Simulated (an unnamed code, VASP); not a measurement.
AlGa3N4: VASP beside the unnamed code

The input POSCAR:

```
AlGa3N4
1.0
    5.1455897724      0.0000000000      0.0000000000
    0.0000000000      3.1670776200      0.0000000000
   -0.0037175149      0.0000000000      5.4836534091
Al Ga N
1 3 4
Direct
    0.0005010800      0.5000000000      0.6673044000
    0.4991393100      0.5000000000      0.3351465300
    0.4991348800      0.0000000000      0.8313261600
    0.9999082200      0.0000000000      0.1662408900
    0.1192384400      0.5000000000      0.3412971500
    0.1168290500      0.0000000000      0.8252645200
    0.6202470100      0.0000000000      0.1661509300
    0.6326020200      0.5000000000      0.6672704200
```

File INCAR.step1:

```
ALGO = Normal
EDIFF = 1E-4
ENCUT = 520
GGA = PE
ISMEAR = 0
LASPH = True
LCHARG = False
LREAL = False
LWAVE = True
NBANDS = 41
NELM = 100
PREC = Accurate
SIGMA = 0.05
```

Contents of INCAR.step2:

```
ALGO = Normal
EDIFF = 1E-6
ENCUT = 520
ISIF = 2
ISMEAR = 0
ISTART = 1
LASPH = True
LCHARG = False
LMIXTAU = True
LREAL = False
LWAVE = False
METAGGA = R2SCAN
NBANDS = 41
NELM = 100
PREC = Accurate
SIGMA = 0.05
```

File KPOINTS:

```
k-points
0
Gamma
  6 8 6
```

Input for the unnamed code:

```yaml
crystal:
  lattice:
    - [5.1455897724, 0.0, 0.0]
    - [0.0, 3.16707762, 0.0]
    - [-0.0037175149, 0.0, 5.4836534091]
  atoms:
    - { symbol: Al, position: [0.00050108, 0.5, 0.6673044] }
    - { symbol: Ga, position: [0.49913931, 0.5, 0.33514653] }
    - { symbol: Ga, position: [0.49913488, 0.0, 0.83132616] }
    - { symbol: Ga, position: [0.99990822, 0.0, 0.16624089] }
    - { symbol: "N", position: [0.11923844, 0.5, 0.34129715] }
    - { symbol: "N", position: [0.11682905, 0.0, 0.82526452] }
    - { symbol: "N", position: [0.62024701, 0.0, 0.16615093] }
    - { symbol: "N", position: [0.63260202, 0.5, 0.66727042] }
basis:
  ecutwfc: 500
  fft_grid_basis: typed
kpoints:
  mp_grid: { grid: [6, 8, 6] }
hamiltonian:
  xc: r2scan
  pseudopotentials: { kind: paw }
scf:
  occupations: { method: gaussian, width: 0.05 }
  n_extra_bands: 8
output:
  forces: true
  stress: false
  eigenvalues: true
  bader: false
  write_density: false
  volumetric_format: npy
  band_densities:
    - { e_range: [-2.03, -1.42] }
    - { e_range: [1.42, 2.03] }
    - { e_range: [-8.4, -6.06] }
    - { e_range: [-6.06, -3.75] }
    - { e_range: [-8.41, -1.4] }
    - { e_range: [-15.17, -13.18] }
    - { e_range: [-18.06, -16.33] }
  dos:
    e_range: [-30, 8]
    de: 0.02
    method: { smearing: { sigma: 0.03, scheme: gaussian } }
    projected: { site_lists: { Al: [Al], Ga: [Ga], "N": ["N"] } }
checkpoint:
  read: start.run
  write: ck
  compress: false
  write_wavefunctions: false
  write_every: 100000
```

Alike in both runs: task single point; functional r2SCAN; k mesh 6 × 8 × 6; occupations gaussian, width 0.05 eV; no spin polarisation.

|  | VASP | unnamed code |
| --- | --- | --- |
| version | VASP 6.6.1 | unnamed code |
| potentials or method | VASP PAW PBE potentials, release 64 (Al, Ga_d, N) | scalar-relativistic, plane waves, PAW |
| plane-wave cutoff (eV) | 520 | 500 |
| valence electrons in the cell | 62 | 62 |

|  | VASP | unnamed code | unnamed code less VASP |
| --- | --- | --- | --- |
| gap on the k mesh at the Fermi level (eV) | 2.86 | 2.86 | +0.001 |
| rms of the force components (eV/Å) | 0.008 | 0.036 | +0.0279 |

VASP's potentials were made for PBE, not for r2SCAN. Atom by atom the forces differ by 0.029 eV/Å (rms over components). The functional is the same, so the differences come from potentials, cutoffs and numerics.

Cost of the runs:

|  | VASP | unnamed code |
| --- | --- | --- |
| wall time | not given | 51 s |
| run on | 1 core | 2 threads |
| processor | AMD EPYC 9R45 (Zen 5) | Arm Neoverse N1 |
| launch command | `mpirun -np 1 vasp_std > vasp.out` | `dft run input.yaml --threads 2 --pin off --max-ram 4096MiB --backend cpu --events-out ev --progress --plain --runs-dir out` |

Each time is that of a single run on a shared host, so it is rough. A run may also have computed things that aren't shown. The unnamed code was a development build.
